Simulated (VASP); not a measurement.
# HoS4 (P-3m1) in VASP: a series of runs, part 3 of 3

VASP 6.6.1.

### Step 6. Relaxation of cell and atoms, PBE

This run uses another cell than the first one, of 28.06 Å³/atom.

File INCAR:

```
SYSTEM = HoS4
ALGO = Normal ; EDIFF = 1E-7
EDIFFG = -0.01 ; ENCUT = 500
GGA = PE ; GGA_COMPAT = .FALSE.
IBRION = 2 ; ISIF = 3
ISMEAR = 0 ; LASPH = .TRUE.
LCHARG = .FALSE. ; LMAXMIX = 6
LREAL = .FALSE. ; LWAVE = .FALSE.
NELM = 200 ; NELMIN = 4
NSW = 100 ; PREC = Accurate
SIGMA = 0.1
```

File KPOINTS:

```
k-points
0
G
  12 12 4
  0 0 0
```

File POSCAR:

```
HoS4
1.0
    4.2786459993      0.0000000000      0.0000000000
   -2.1393229997      3.7054161292      0.0000000000
    0.0000000000      0.0000000000      8.8484347953
Ho S
1 4
Direct
    0.0000000000      0.0000000000      0.5000000000
    0.0000000000      0.0000000000      0.7868332090
    0.0000000000      0.0000000000      0.2131667910
    0.3333333333      0.6666666667      0.3079337715
    0.6666666667      0.3333333333      0.6920662285
```

Potentials or basis: VASP PAW PBE potentials, release 64 (Ho_3, S), 4f in core.

On the command line:

```console
> cat potpaw_PBE.64/Ho_3/POTCAR potpaw_PBE.64/S/POTCAR > POTCAR
> mpirun -np 1 vasp_std > vasp.out
```

Run time: 38 min. Hardware: 1 thread of AMD EPYC 9R45 (Zen 5), shared host; peak memory 0.34 GiB.

The run converged. Its results:

- Free energy: -21.4423 eV
- Relaxed volume: 29.46 Å³/atom
- Relaxed cell: a = 4.273 Å, b = 4.273 Å, c = 9.313 Å, α = 90.00°, β = 90.00°, γ = 120.00°
- Space group after relaxing (to 0.1 Å): P-3m1 (No. 164)
- Energy gained by relaxing: 2.5 meV/atom
- Ionic steps: 28
- Pressure after relaxing: 0.0 GPa
- Largest force after relaxing: 0.005 eV/Å
- Band gap on the k mesh: zero (an odd number of electrons rules out a gap without spin polarisation)

Forces on the atoms (eV/Å):
```
Ho   0.000  0.000  0.000
S    0.000  0.000  0.001
S    0.000  0.000 -0.001
S    0.000  0.000  0.005
S    0.000  0.000 -0.005
```

The path:
```
step  energy change (eV)  largest force (eV/Å)  pressure (GPa)  volume (Å³)
   1              0.0000                0.1143            0.12       140.28
   2             -0.0019                0.1020           -0.23       140.70
   3             -0.0021                0.1046           -0.16       140.60
   4             -0.0035                0.0785           -0.01       140.20
   5             -0.0041                0.0432            0.19       139.65
   6             -0.0053                0.0398            0.12       140.12
   7             -0.0062                0.0699           -0.06       141.51
   8             -0.0063                0.0615           -0.02       141.15
   9             -0.0069                0.0269            0.06       141.31
  10             -0.0073                0.0199            0.16       141.53
  11             -0.0075                0.0169            0.15       141.64
  12             -0.0082                0.0130            0.11       141.94
  13             -0.0092                0.0109            0.04       142.56
  14             -0.0105                0.0458           -0.09       143.79
  15             -0.0104                0.1122           -0.33       146.24
  16             -0.0109                0.0733           -0.20       144.89
  17             -0.0113                0.0595           -0.16       145.13
  18             -0.0120                0.0172           -0.05       145.85
  19             -0.0114                0.0806            0.20       147.27
  20             -0.0121                0.0189            0.03       146.26
  21             -0.0121                0.0186            0.02       146.23
  22             -0.0120                0.0176           -0.01       146.04
  23             -0.0121                0.0183            0.02       146.19
  24             -0.0121                0.0178            0.01       146.27
  25             -0.0121                0.0159            0.00       146.51
  26             -0.0122                0.0122           -0.03       147.01
  27             -0.0122                0.0099           -0.02       147.08
  28             -0.0123                0.0052            0.01       147.29
```

Final structure:
```
Ho S
1.0
     4.27343    0.00000    0.00000
    -2.13671    3.70090    0.00000
     0.00000    0.00000    9.31278
Ho S
1 4
Direct
  0.00000 0.00000 0.50000
  0.00000 0.00000 0.77369
  0.00000 0.00000 0.22631
  0.33333 0.66667 0.32043
  0.66667 0.33333 0.67957
```

Levels at points of the mesh, in eV from the Fermi level:
| k point | band 14 | band 15 | band 16 | band 17 | band 18 | band 19 |
| --- | --- | --- | --- | --- | --- | --- |
| (0.00, 0.00, 0.00) | -2.12 | -1.09 | -0.95 | -0.95 | -0.25 | -0.25 |
| (0.50, 0.00, 0.00) | -2.03 | -1.23 | 0.02 | 0.83 | 0.86 | 1.19 |
| (0.00, 0.00, 0.50) | -2.34 | -1.34 | -0.96 | -0.96 | -0.23 | -0.23 |
| (0.50, 0.00, 0.50) | -1.97 | -1.46 | -0.04 | 0.81 | 0.88 | 1.18 |

Caveat: spin-orbit coupling is left out, which moves the levels of the heavy elements; this functional lacks dispersion, which binds layers or chains, so the pressure and a relaxed spacing across them are unreliable; the 4f electrons are frozen in the core, so they carry no moment and show no levels; the run has no spin polarisation.

### Step 7. Overview

```tsv
task	cell	k mesh	gap on the mesh (eV)	pressure (GPa)	relaxed volume (Å³/atom)	largest force (eV/Å)
single point	a = 4.257, b = 4.257, c = 7.720 Å, angles 90.0, 90.0, 120.0°, 5 atoms, atomic positions A	6 × 6 × 2	none	3.7	-	1.30
single point	a = 4.279, b = 4.279, c = 8.848 Å, angles 90.0, 90.0, 120.0°, 5 atoms, atomic positions B	6 × 6 × 2	none	0.2	-	0.02
relaxation of cell and atoms	relaxed from a = 4.257, b = 4.257, c = 7.720 Å, angles 90.0, 90.0, 120.0°, 5 atoms, atomic positions A	6 × 6 × 2	none	-0.1	28.62	0.01
single point	a = 4.281, b = 4.281, c = 9.348 Å, angles 90.0, 90.0, 120.0°, 5 atoms, atomic positions C	12 × 12 × 4	none	0.0	-	0.04
relaxation of cell and atoms	relaxed from a = 4.279, b = 4.279, c = 8.848 Å, angles 90.0, 90.0, 120.0°, 5 atoms, atomic positions B	12 × 12 × 4	none	0.0	29.46	0.01
```

Alike in all rows: level PBE; potentials or basis VASP PAW PBE potentials, release 64 (Ho_3, S), 4f in core; no spin polarisation; cutoff (eV) 500; smearing gaussian 0.1 eV.

Caveats: some runs use coarse meshes; spin-orbit coupling is left out, which moves the levels of the heavy elements; the 4f electrons are frozen in the core, so they carry no moment and show no levels; the run has no spin polarisation; this functional lacks dispersion, which binds layers or chains, so the pressure and a relaxed spacing across them are unreliable (at least some runs); forces of over 1 eV/Å act on the atoms, so gaps and moduli don't describe the material at rest (at least some runs); the volume moved by over 15 % at a fixed basis, so the end points are rough (at least some runs).

Absolute energies hang on the potentials; compare differences alone.
